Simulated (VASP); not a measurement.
InAs, 2 atoms in the cell. The structure is cubic, space group F-43m (No. 216). Conventional cell: a = 5.830 Å, b = 5.830 Å, c = 5.830 Å, α = 90.00°, β = 90.00°, γ = 90.00°. In (site symmetry -43m) has 4 As at 2.52 Å within 3.3 Å. Within 3.3 Å of As (site symmetry -43m) lie 4 In at 2.52 Å. 

```yaml
Program: VASP 6.6.1
Task: single point
Functional: LDA
Potentials_or_basis: VASP PAW LDA potentials, release 64 (In_d, As)
Cutoff: 500 eV
k_mesh: 10 × 10 × 10
Occupations: gaussian, width 0.02 eV
Spin: no spin polarisation
Dipole_correction: no
Further_INCAR_settings: ALGO = Normal; EDIFF = 1e-06; NBANDS = 16
```

Potentials or basis: VASP PAW LDA potentials, release 64 (In_d, As).

Run with:

```console
$ cat potpaw_LDA.64/In_d/POTCAR potpaw_LDA.64/As/POTCAR > POTCAR
$ mpirun -np 1 vasp_std > vasp.out
```

Hardware: 1 thread of Intel Xeon 8481C (shared host).

Estimate the wall time of this run.

Wall time 47 s on 1 thread of Intel Xeon 8481C, on a shared host, peak memory 0.17 GiB. Counts: scf iterations 13, k points 47.
